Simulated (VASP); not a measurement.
Input of a VASP 6.6.1 run:

File INCAR:

```
SYSTEM = Ga2FeN2
ALGO     = Normal         ! electronic algorithm
EDIFF    = 1E-6           ! SCF threshold, eV
ENCUT    = 600            ! plane-wave cutoff, eV
GGA      = PE             ! functional
GGA_COMPAT= .FALSE.      
ISIF     = 2              ! what is computed and relaxed
ISMEAR   = 0              ! smearing method
LASPH    = .TRUE.         ! aspherical terms in the spheres
LCHARG   = .TRUE.         ! write CHGCAR
LELF     = .TRUE.         ! ELF
LREAL    = .FALSE.        ! projectors in reciprocal space
LVHAR    = .TRUE.       
LWAVE    = .FALSE.        ! write WAVECAR
NBANDS   = 34             ! bands
NELM     = 120            ! most SCF steps
PREC     = Accurate       ! precision mode
SIGMA    = 0.1            ! smearing width, eV
```

File KPOINTS:

```
k-points
0
G
  8 8 6
  0 0 0
```

File POSCAR:

```
Ga2FeN2
1.0
    4.7391868093      0.0000000000      0.0000000000
    0.0000000000      4.7391868093      0.0000000000
    0.0000000000      0.0000000000      4.8029907304
Ga Fe N
2 1 2
Direct
    0.0000000000      0.5000000000      0.5000000000
    0.5000000000      0.0000000000      0.5000000000
    0.0000000000      0.0000000000      0.5000000000
    0.0000000000      0.0000000000      0.8800874608
    0.0000000000      0.0000000000      0.1199125392
```

Potentials or basis: VASP PAW PBE potentials, release 64 (Ga_d, Fe_sv, N).

Launch:

```bash
$ cat potpaw_PBE.64/Ga_d/POTCAR potpaw_PBE.64/Fe_sv/POTCAR potpaw_PBE.64/N/POTCAR > POTCAR
$ mpirun -np 1 vasp_std > vasp.out
```

Problem. Estimate the largest force.

Solution. 0.787 eV/Å.

Problem. Estimate the band gap on the k mesh.

Solution. Zero (bands 26 and 27 overlap by 1.30 eV).

Problem. Estimate the pressure.

Solution. -1.7 GPa.

Forces in eV/Å, atoms in the order of the input:
```
Ga   0.000  0.000  0.000
Ga   0.000  0.000  0.000
Fe   0.000  0.000  0.000
N    0.000  0.000 -0.787
N    0.000  0.000  0.787
```

Caveat: the standard files for N, O and F lose accuracy on very short bonds; the run has no spin polarisation. With open d or f shells a metallic result of PBE can be an artefact of self-interaction; +U or a hybrid may open a gap.

Timing: the PBE single point behind this (5 atoms in its input) took 3.3 min of wall time on one MPI rank of AMD EPYC 9R45 (Zen 5). The host was shared, so the time is rough.
